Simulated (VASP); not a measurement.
Input of a VASP 6.6.1 run:

INCAR

```
  PREC = Accurate
  ENCUT = 400
  EDIFF = 1E-6
  ISMEAR = 0
  SIGMA = 0.05
  LREAL = False
  LASPH = True
  NELM = 120
  ALGO = Normal
  ISIF = 2
  LWAVE = False
  LCHARG = False
  LDIPOL = True
  IDIPOL = 3
  DIPOL = 0.5 0.5 0.307
  GGA = PE
  IVDW = 12
  NBANDS = 21
  GGA_COMPAT = False
  NELMDL = -8
```

KPOINTS

```
regular mesh
0
Gamma
  6 6 1
```

Contents of POSCAR:

```
CdTeHCl
1.0
    4.6795476115      0.0000000000      0.0000000000
   -2.3397738057      4.0526071098      0.0000000000
    0.0000000000      0.0000000000     18.5299487558
Cd Te Cl H
1 1 1 1
Direct
    0.3333333333      0.6666666667      0.2444663402
    0.6666666667      0.3333333333      0.2158667600
    0.1591568051      0.5795784800      0.3847797341
   -0.1591568051      0.4204215200      0.3847797341
```

Potentials or basis: VASP PAW PBE potentials, release 64 (Cd, Te, Cl, H).

Launch:

```sh
$ cat potpaw_PBE.64/Cd/POTCAR potpaw_PBE.64/Te/POTCAR potpaw_PBE.64/Cl/POTCAR potpaw_PBE.64/H/POTCAR > POTCAR
$ mpirun -np 1 vasp_std > vasp.out
```

Q: Estimate the dispersion energy per atom.

A: -0.127 eV.

Q: Predict the largest force.

A: 1.210 eV/Å.

Q: What does it give for the band gap on the k mesh?

A: 1.39 eV.

Forces in eV/Å, atoms in the order of the input:
```
Cd   0.156  0.090 -0.594
Te  -0.214 -0.123 -0.273
Cl   0.256  0.148  1.174
H   -0.198 -0.114 -0.307
```

Caveat: spin-orbit coupling is left out, which moves the levels of the heavy elements.

The PBE+D3(BJ) single point behind this (4 atoms in its input) needed 2.1 min on one MPI rank of Intel Xeon (Emerald Rapids). The host was shared, so the time is rough.
